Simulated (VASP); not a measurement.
Wanted: the native input for a VASP 6.6.1 run.

```
Task                   : single point
Functional             : PBE
Potentials or basis    : VASP PAW PBE potentials, release 64 (P, Hg)
Cutoff                 : 500 eV
k mesh                 : 8 × 8 × 8
Occupations            : fermi-dirac, width 0.0673 eV
Spin                   : no spin polarisation
Dipole correction      : no
Further INCAR settings : ALGO = Normal; EDIFF = 1e-06; NBANDS = 22
```

The structure of HgP3 lies in POSCAR:

```
HgP3
1.0
    0.0000000000      3.5778610000      3.5778610000
    3.5778610000      0.0000000000      3.5778610000
    3.5778610000      3.5778610000      0.0000000000
P Hg
3 1
Direct
    0.2500000000      0.2500000000      0.2500000000
    0.7500000000      0.7500000000      0.7500000000
    0.5000000000      0.5000000000      0.5000000000
    0.0000000000      0.0000000000      0.0000000000
```

One way to write it, as run:

INCAR

```
SYSTEM = HgP3
PREC = Accurate
ENCUT = 500
EDIFF = 1E-6
ISMEAR = -1
SIGMA = 0.0673
LREAL = .FALSE.
LASPH = .TRUE.
NELM = 120
ALGO = Normal
ISIF = 2
LWAVE = .FALSE.
LCHARG = .FALSE.
GGA = PE
NBANDS = 22
GGA_COMPAT = .FALSE.
```

KPOINTS

```
Automatic mesh
0
G
  8 8 8
  0 0 0
```

Potentials or basis: VASP PAW PBE potentials, release 64 (P, Hg).

Command:

```bash
$ cat potpaw_PBE.64/P/POTCAR potpaw_PBE.64/Hg/POTCAR > POTCAR
$ mpirun -np 1 vasp_std > vasp.out
```

It gave:

```
Pressure               : -11.9 GPa
Band gap on the k mesh : zero (an odd number of electrons rules out a gap without spin polarisation)
```

Caveat: the cell stands under tension; spin-orbit coupling is left out, which moves the levels of the heavy elements; an odd number of electrons without spin polarisation forces a metal; a magnetic or distorted state may lie lower.

It took 39 s on 1 thread of Intel Xeon 8481C (shared host), peak memory 0.26 GiB.
